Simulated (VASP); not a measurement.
A run of VASP 6.6.1 is set up as follows.

The input INCAR:

```
PREC = Accurate ; ENCUT = 500
EDIFF = 1E-7 ; ISMEAR = 0
SIGMA = 0.1 ; LREAL = False
LASPH = True ; NELM = 120
ALGO = Normal ; ISIF = 3
LWAVE = False ; LCHARG = False
GGA = PE ; IBRION = 2
NSW = 90 ; EDIFFG = -0.04
GGA_COMPAT = False ; NELMIN = 4
```

File KPOINTS:

```
Automatic mesh
0
Gamma
  4 4 4
```

The input POSCAR:

```
TaPtS3
1.0
    4.3783961700      0.0000000000      0.0000000000
    0.0000000000      4.3783961700      0.0000000000
    0.0000000000      0.0000000000      4.3783961700
Ta Pt S
1 1 3
Direct
    0.5000000000      0.5000000000      0.5000000000
    0.0000000000      0.0000000000      0.0000000000
    0.5000000000      0.5000000000      0.0000000000
    0.5000000000      0.0000000000      0.5000000000
    0.0000000000      0.5000000000      0.5000000000
```

Potentials or basis: VASP PAW PBE potentials, release 64 (Ta_pv, Pt, S).

Launch:

```console
$ cat potpaw_PBE.64/Ta_pv/POTCAR potpaw_PBE.64/Pt/POTCAR potpaw_PBE.64/S/POTCAR > POTCAR
$ mpirun -np 1 vasp_std > vasp.out
```

(1) Estimate the relaxed volume.

(2) Estimate the relaxed cell.

(3) What does it give for the space group after relaxing (to 0.1 Å)?

Results:

(1) 21.35 Å³/atom.

(2) a = 4.744 Å, b = 4.744 Å, c = 4.744 Å, α = 90.00°, β = 90.00°, γ = 90.00°.

(3) Pm-3m (No. 221).

Caveat: the volume moved by over 15 % at a fixed basis, so the end points are rough; the highest band is partly filled, so the run has too few bands.

Cost: the PBE cell relaxation behind this (5 atoms in its input) took 3 min of wall time on one MPI rank of Intel Xeon 8481C. The host was shared, so the time is rough.
